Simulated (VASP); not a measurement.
# CrO2 in VASP: single point with r2SCAN

Aim: the single point of CrO2 with r2SCAN.

Everything below comes from runs of VASP 6.6.1. Logs are shortened: lines on timing, memory, paths and dates and some standing lists are left out, and cuts for length are marked.

**1. The cell of the first run**

The cell holds a slab with vacuum, 3 atoms: a = 2.727 Å, b = 2.727 Å, c = 28.467 Å, α = 90.00°, β = 90.00°, γ = 120.00°.

**2. Single point, r2SCAN**

POSCAR

```
CrO2
1.0
    2.7271513528      0.0000000000      0.0000000000
   -1.3635756764      2.3617823515      0.0000000000
    0.0000000000      0.0000000000     28.4669744872
Cr O
1 2
Direct
    0.0000000000      0.0000000000      0.3161558319
    0.3333333333      0.6666666667      0.3531182512
    0.6666666667      0.3333333333      0.2791934126
```

INCAR.step1

```
SYSTEM = CrO2
PREC     = Accurate       ! precision mode
ENCUT    = 580            ! plane-wave cutoff, eV
ISMEAR   = -1             ! smearing method
SIGMA    = 0.02           ! smearing width, eV
LREAL    = .False.        ! projectors in reciprocal space
LASPH    = .True.         ! aspherical terms in the spheres
NELM     = 120            ! most SCF steps
LDIPOL   = .True.       
IDIPOL   = 3            
DIPOL    = 0.5 0.5 0.316
NBANDS   = 19             ! bands
GGA      = PE             ! functional
ALGO     = Normal         ! electronic algorithm
EDIFF    = 1E-5           ! SCF threshold, eV
LWAVE    = .True.         ! write WAVECAR
LCHARG   = .False.        ! write CHGCAR
GGA_COMPAT= .False.      
NELMDL   = -8
```

INCAR.step2

```
SYSTEM = CrO2
PREC     = Accurate       ! precision mode
ENCUT    = 580            ! plane-wave cutoff, eV
EDIFF    = 1E-6           ! SCF threshold, eV
ISMEAR   = -1             ! smearing method
SIGMA    = 0.02           ! smearing width, eV
LREAL    = .False.        ! projectors in reciprocal space
LASPH    = .True.         ! aspherical terms in the spheres
NELM     = 120            ! most SCF steps
ALGO     = Normal         ! electronic algorithm
ISIF     = 2              ! what is computed and relaxed
LWAVE    = .False.        ! write WAVECAR
LCHARG   = .False.        ! write CHGCAR
LDIPOL   = .True.       
IDIPOL   = 3            
DIPOL    = 0.5 0.5 0.316
METAGGA  = R2SCAN         ! meta-GGA
LMIXTAU  = .True.       
NBANDS   = 19             ! bands
ISTART   = 1            
GGA_COMPAT= .False.
```

KPOINTS

```
Automatic mesh
0
Gamma
  6 6 1
  0 0 0
```

Potentials or basis: VASP PAW PBE potentials, release 64 (Cr_pv, O).

The run is started by

```sh
cat potpaw_PBE.64/Cr_pv/POTCAR potpaw_PBE.64/O/POTCAR > POTCAR
cp INCAR.step1 INCAR
mpirun -np 1 vasp_std > vasp.out
cp INCAR.step2 INCAR
mpirun -np 1 vasp_std > vasp.out
```

OUTCAR:

```text
SYSTEM = CrO2
   PREC = Accurate
   ENCUT = 580
   EDIFF = 1E-6
   ISMEAR = -1
   LREAL = .False.
   LASPH = .True.
   NELM = 120
   ISIF = 2
   METAGGA = R2SCAN
   ISTART = 1

 ion  position               nearest neighbor table
   1  0.000  0.000  0.316-   3 1.89   2 1.89   3 1.89   2 1.89   3 1.89   2 1.89
   2  0.333  0.667  0.353-   1 1.89   1 1.89   1 1.89
   3  0.667  0.333  0.279-   1 1.89   1 1.89   1 1.89

  LATTYP: Found a hexagonal cell.
 ALAT       =     2.7271513528
 C/A-ratio  =    10.4383551936

  Lattice vectors:

 A1 = (   2.7271513528,   0.0000000000,   0.0000000000)
 A2 = (  -1.3635756764,   2.3617823515,   0.0000000000)
 A3 = (   0.0000000000,   0.0000000000,  28.4669744872)

Analysis of symmetry for initial positions (statically):
=====================================================================
 Subroutine PRICEL returns:
 Original cell was already a primitive cell.

 Routine SETGRP: Setting up the symmetry group for a
 hexagonal supercell.

 Subroutine GETGRP returns: Found 12 space group operations
 (whereof  6 operations were pure point group operations)
 out of a pool of 24 trial point group operations.

The static configuration has the point symmetry C_3v.
 The point group associated with its full space group is D_3d.

Analysis of symmetry for dynamics (positions and initial velocities):
=====================================================================
 Subroutine PRICEL returns:
 Original cell was already a primitive cell.

 Routine SETGRP: Setting up the symmetry group for a
 hexagonal supercell.

 Subroutine GETGRP returns: Found 12 space group operations
 (whereof  6 operations were pure point group operations)
 out of a pool of 24 trial point group operations.

The dynamic configuration has the point symmetry C_3v.
 The point group associated with its full space group is D_3d.

 Subroutine INISYM returns: Found 12 space group operations
 (whereof  6 operations are pure point group operations),
 and found     1 'primitive' translations

----------------------------------------------------------------------------------------

                                     Primitive cell

  volume of cell :     183.3540

  direct lattice vectors                    reciprocal lattice vectors
     2.727151353  0.000000000  0.000000000     0.366682986  0.211704520  0.000000000
    -1.363575676  2.361782352  0.000000000     0.000000000  0.423409041  0.000000000
     0.000000000  0.000000000 28.466974487     0.000000000  0.000000000  0.035128426

  length of vectors
     2.727151353  2.727151353 28.466974487     0.423409041  0.423409041  0.035128426

  position of ions in fractional coordinates (direct lattice)
     0.000000000  0.000000000  0.316155832
     0.333333333  0.666666667  0.353118251
     0.666666667  0.333333333  0.279193413

  ion indices of the primitive-cell ions
   primitive index   ion index
                 1           1
                 2           2
                 3           3

----------------------------------------------------------------------------------------

 KPOINTS: Automatic mesh

Automatic generation of k-mesh.
 Grid dimensions read from file:
 generate k-points for:    6    6    1

 Generating k-lattice:

  Cartesian coordinates                     Fractional coordinates (reciprocal lattice)
     0.061113831  0.035284087  0.000000000     0.166666667  0.000000000  0.000000000
     0.000000000  0.070568173  0.000000000     0.000000000  0.166666667  0.000000000
     0.000000000  0.000000000  0.035128426     0.000000000  0.000000000  1.000000000

  Length of vectors
     0.070568173  0.070568173  0.035128426

  Shift w.r.t. Gamma in fractional coordinates (k-lattice)
     0.000000000  0.000000000  0.000000000

 Subroutine IBZKPT returns following result:
 ===========================================

 Found      7 irreducible k-points:

 Following reciprocal coordinates:
            Coordinates               Weight
  0.000000  0.000000  0.000000      1.000000
  0.166667  0.000000  0.000000      6.000000
  0.333333  0.000000  0.000000      6.000000
  0.500000 -0.000000  0.000000      3.000000
  0.166667  0.166667  0.000000      6.000000
  0.333333  0.166667  0.000000     12.000000
  0.333333  0.333333  0.000000      2.000000
   k-points           NKPTS =      7   k-points in BZ     NKDIM =      7   number of bands    NBANDS=     19
   number of dos      NEDOS =    301   number of ions     NIONS =      3
   total plane-waves  NPLWV = 129024
   dimension x,y,z NGX =    24 NGY =   24 NGZ =  224
   dimension x,y,z NGXF=    48 NGYF=   48 NGZF=  448
   ions per type =               1   2
   NGX,Y,Z   is equivalent  to a cutoff of  14.63, 14.63, 13.08 a.u.
   NGXF,Y,Z  is equivalent  to a cutoff of  29.26, 29.26, 26.16 a.u.
 SYSTEM =  CrO2
   PREC   = accura    normal or accurate (medium, high low for compatibility)
   ISTART =      1    job   : 0-new  1-cont  2-samecut
   ICHARG =      0    charge: 1-file 2-atom 10-const
   ISPIN  =      1    spin polarized calculation?
   LNONCOLLINEAR =      F non collinear calculations
   LSORBIT =      F    spin-orbit coupling
   LASPH  =      T    aspherical Exc in radial PAW
   ENCUT  =  580.0 eV  42.63 Ry    6.53 a.u.   5.36  5.36 55.90*2*pi/ulx,y,z
   NELM   =    120;   NELMIN=  2; NELMDL=  0     # of ELM steps
   EDIFF  = 0.1E-05   stopping-criterion for ELM
   LREAL  =      F    real-space projection
   EDIFFG = 0.1E-04   stopping-criterion for IOM
   NSW    =      0    number of steps for IOM
   IBRION =     -1    ionic relax: 0-MD 1-quasi-New 2-CG
   NFREE  =      0    steps in history (QN), initial steepest desc. (CG)
   ISIF   =      2    stress and relaxation
   ISYM   =      2    0-nonsym 1-usesym 2-fastsym
   POTIM  = 0.5000    time-step for ionic-motion
   TEBEG  =    0.0;   TEEND  =   0.0 temperature during run
   PSTRESS=    0.0 pullay stress
   NELECT =      24.0000    total number of electrons
   NUPDOWN=      -1.0000    fix difference up-down
   EMIN   =  10.00;   EMAX   =-10.00  energy-range for DOS
   EFERMI =   0.00;   METHOD = LEGACY
   ISMEAR =    -1;   SIGMA  =   0.02  broadening in eV -4-tet -1-fermi 0-gaus
   EFERMI_NEDOS =   21; number of points for ismear=-14 and -15
   IALGO  =     38    algorithm
   IMIX   =      4    mixing-type and parameters
     AMIX     =   0.40;   BMIX     =  1.00
     AMIX_MAG =   1.60;   BMIX_MAG =  1.00
  volume/ion in A,a.u.               =      61.12       412.44
  Fermi-wavevector in a.u.,A,eV,Ry     =   0.831218  1.570775  9.400590  0.690924
  Thomas-Fermi vector in A             =   1.944068
   LORBIT       =      0    0 simple, 1 ext, 2 COOP (PROOUT), +10 PAW based schemes
   METAGGA = R2SCAN    functional components
   LHFCALC =     F    Hartree Fock is set to
   AEXX    =    0.0000 exact exchange contribution
   IVDW    =     0    specifies the selected vdW correction
   LEPSILON=     F    determine dielectric tensor
   LRPA    =     F    only Hartree local field effects (RPA)
 non-spin polarized calculation
  energy-cutoff  :      580.00
  volume of cell :      183.35
 maximum number of plane-waves:      5907
 NGX is ok and might be reduce to    24
   NGX = 11   NGY = 11   NGZ =111

 dipolmoment           0.000000      0.000000      0.000001 electrons x Angstroem

 number of electron      24.0000007 magnetization

 dipolmoment           0.000000      0.000000     -0.000001 electrons x Angstroem

 Free energy of the ion-electron system (eV)
  ---------------------------------------------------
  ext. energy  EPLUGINS =         0.00000000
  ---------------------------------------------------
  free energy    TOTEN  =       -31.76724532 eV

  energy without entropy =      -31.76158327  energy(sigma->0) =      -31.76441430

 E-fermi :  -5.3195     XC(G=0):  -2.1622

 val. band max:       -5.3812164155   @ k =   0.1667   0.1667   0.0000
 cond. band min:      -5.2951946139   @ k =   0.1667   0.0000   0.0000
 fundamental gap:      0.0860218016
 Fermi energy:        -5.3195308456

 k-point     1 :       0.0000    0.0000    0.0000
  band No.  band energies     occupation
      1     -51.1986      2.00000
      2     -51.1986      2.00000
      3     -51.1530      2.00000
      4     -26.7581      2.00000
      5     -24.9603      2.00000
      6     -12.1197      2.00000
[... 11 lines left out ...]
     18       1.8328      0.00000
     19       2.0468      0.00000

 k-point     2 :       0.1667    0.0000    0.0000
  band No.  band energies     occupation
      1     -51.3122      2.00000
      2     -51.2225      2.00000
      3     -51.1289      2.00000
      4     -26.3645      2.00000
      5     -25.0215      2.00000
      6     -11.7274      2.00000
[... 11 lines left out ...]
     18       2.6377      0.00000
     19       2.7900      0.00000

 k-point     3 :       0.3333    0.0000    0.0000
  band No.  band energies     occupation
      1     -51.5344      2.00000
      2     -51.2702      2.00000
      3     -51.0804      2.00000
      4     -25.6047      2.00000
      5     -25.0567      2.00000
      6     -12.1845      2.00000
[... 11 lines left out ...]
     18       4.8213      0.00000
     19       4.9528      0.00000

 k-point     4 :       0.5000   -0.0000    0.0000
  band No.  band energies     occupation
      1     -51.6431      2.00000
      2     -51.2939      2.00000
      3     -51.0560      2.00000
      4     -25.4499      2.00000
      5     -24.8039      2.00000
      6     -12.9203      2.00000
[... 11 lines left out ...]
     18       6.4652      0.00000
     19       8.1056      0.00000

 k-point     5 :       0.1667    0.1667    0.0000
  band No.  band energies     occupation
      1     -51.4574      2.00000
      2     -51.2810      2.00000
      3     -51.0925      2.00000
      4     -25.7498      2.00000
      5     -25.1044      2.00000
      6     -11.8488      2.00000
[... 11 lines left out ...]
     18       4.1465      0.00000
     19       4.2402      0.00000

 k-point     6 :       0.3333    0.1667    0.0000
  band No.  band energies     occupation
      1     -51.5848      2.00000
      2     -51.3540      2.00000
      3     -51.0563      2.00000
      4     -25.2949      2.00000
      5     -24.9727      2.00000
      6     -12.3148      2.00000
[... 11 lines left out ...]
     18       6.8427      0.00000
     19       7.0685      0.00000

 k-point     7 :       0.3333    0.3333    0.0000
  band No.  band energies     occupation
      1     -51.5033      2.00000
      2     -51.5033      2.00000
      3     -51.0445      2.00000
      4     -25.0347      2.00000
      5     -25.0346      2.00000
      6     -11.8047      2.00000
[... 11 lines left out ...]
     18       9.7396      0.00000
     19       9.7433      0.00000

------------------------ aborting loop because EDIFF is reached ----------------------------------------

 vacuum level on the upper side and lower side of the slab       (xc-potential included)         0.002         0.000

  FORCE on cell =-STRESS in cart. coord.  units (eV):
  Direction    XX          YY          ZZ          XY          YZ          ZX
  --------------------------------------------------------------------------------------
  -------------------------------------------------------------------------------------
  Total        0.3284214      0.3284214      0.1746179      0.0000000     -0.0000000      0.0000000
  in kB        2.8697999      2.8697999      1.5258398      0.0000000     -0.0000000      0.0000000
  external PRESSURE =       2.4218132 kB  Pullay stress =       0.0000000 kB

 VOLUME and BASIS-vectors are now :
 -----------------------------------------------------------------------------
  energy-cutoff  :      580.00
  volume of cell :      183.35
      direct lattice vectors                 reciprocal lattice vectors
     2.727151353  0.000000000  0.000000000     0.366682986  0.211704520  0.000000000
    -1.363575676  2.361782352  0.000000000     0.000000000  0.423409041  0.000000000
     0.000000000  0.000000000 28.466974487     0.000000000  0.000000000  0.035128426

 POSITION                                       TOTAL-FORCE (eV/Angst)
 -----------------------------------------------------------------------------------
      0.00000      0.00000      9.00000         0.000000      0.000000      0.000000
     -0.00000      1.57452     10.05221         0.000000     -0.000000      0.118699
      1.36358      0.78726      7.94779        -0.000000     -0.000000     -0.118699
 -----------------------------------------------------------------------------------
    total drift:                               -0.000000     -0.000000      0.000242

  FREE ENERGIE OF THE ION-ELECTRON SYSTEM (eV)
  ---------------------------------------------------
  free  energy   TOTEN  =       -31.7672453215 eV

  energy  without entropy=      -31.7615832730  energy(sigma->0) =      -31.76441430

 vacuum level on the upper side and lower side of the slab         1.979         1.977
```

Run time: 4.9 min. Hardware: 1 thread of Intel Xeon 8481C, shared host; peak memory 0.41 GiB.

Results:

* Free energy: -31.7672 eV
* Largest force: 0.119 eV/Å
* Band gap on the k mesh: zero (bands 12 and 13 overlap by 0.82 eV)

Forces on the atoms (eV/Å):
```
Cr   0.000  0.000  0.000
O    0.000  0.000  0.119
O    0.000  0.000 -0.119
```

Caveat: the k points lie up to 0.44 Å⁻¹ apart, too coarse for converged energies and pressures of a metal; the PAW data sets were made with another functional, which shifts forces and pressure a little; the run has no spin polarisation; semilocal functionals often make such compounds metallic where correlation or magnetic order opens a gap, which also shifts bond lengths.

The gap in the log of VASP goes by the Fermi energy; the results here count the filled bands.